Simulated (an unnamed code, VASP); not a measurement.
**Sc3Al in VASP and in the unnamed code**

INCAR

```
PREC     = Accurate       # precision mode
ENCUT    = 520            # plane-wave cutoff, eV
EDIFF    = 1E-6           # SCF threshold, eV
ISMEAR   = 0              # smearing method
SIGMA    = 0.15           # smearing width, eV
LREAL    = False          # projectors in reciprocal space
LASPH    = True           # aspherical terms in the spheres
NELM     = 80             # most SCF steps
ALGO     = Fast           # electronic algorithm
ISIF     = 2              # what is computed and relaxed
LWAVE    = False          # write WAVECAR
LCHARG   = False          # write CHGCAR
GGA      = PS             # functional
NBANDS   = 26             # bands
```

File KPOINTS:

```
Automatic mesh
0
Gamma
  12 12 12
```

Contents of POSCAR:

```
Sc3Al
1.0
    4.3747949981      0.0000000000      0.0000000000
    0.0000000000      4.3747949981      0.1913972812
    0.0000000000      0.1913972812      4.3747949981
Sc Al
3 1
Direct
    0.5000000000      0.0000000000      0.5000000000
    0.0000000000      0.5000000000      0.5000000000
    0.5000000000      0.5000000000      0.0000000000
    0.0000000000      0.0000000000      0.0000000000
```

Input for the unnamed code:

```yaml
crystal:
  lattice:
    - [4.3747949981, 0.0, 0.0]
    - [0.0, 4.3747949981, 0.1913972812]
    - [0.0, 0.1913972812, 4.3747949981]
  atoms:
    - { symbol: Sc, position: [0.5, 0.0, 0.5] }
    - { symbol: Sc, position: [0.0, 0.5, 0.5] }
    - { symbol: Sc, position: [0.5, 0.5, 0.0] }
    - { symbol: Al, position: [0.0, 0.0, 0.0] }
basis:
  ecutwfc: 420
kpoints:
  mp_grid: { grid: [12, 12, 12] }
hamiltonian:
  xc: pbesol
scf:
  occupations: { method: gaussian, width: 0.15 }
output:
  forces: true
  stress: true
  eigenvalues: true
```

Change from the starting cell: strain +0.0875 x Voigt [0, 0, 0, 1, 0, 0], atoms carried along.

Alike in both runs: task single point; functional PBEsol; k mesh 12 × 12 × 12; occupations gaussian, width 0.15 eV; no spin polarisation.

|  | VASP | unnamed code |
| --- | --- | --- |
| version | VASP 6.6.1 | unnamed code |
| potentials or method | VASP PAW PBE potentials, release 64 (Sc_sv, Al) | scalar-relativistic, plane waves, PAW |
| plane-wave cutoff (eV) | 520 | 420 |
| valence electrons in the cell | 36 | 36 |

VASP gave:

| Item | Value |
| --- | --- |
| gap on the k mesh at the Fermi level (eV) | none |
| pressure (GPa) | 0.6 |
| traceless stress, the component that is largest in VASP (GPa) | -4.92 |

**Question.** Which values does the unnamed code return?

**Answer.** gap on the k mesh at the Fermi level (eV): none; pressure (GPa): 0.5; traceless stress, the component that is largest in VASP (GPa): -4.91.

VASP's potentials were made for PBE, not for PBEsol. A gap of «none» marks a metal or a gap that the smearing closes.

Time and hardware:

- unnamed code: 22 s of wall time on 1 thread of an Intel Xeon at 2.7 GHz, started by `dft run input.yaml --threads 1 --pin off --max-ram 2560MiB --backend cpu --events-out ev --progress --plain --runs-dir out`.

Each run was timed once on a shared host, so it is rough. A time includes anything else that the run computed. The unnamed code was a development build. These times show the scale of the cost.
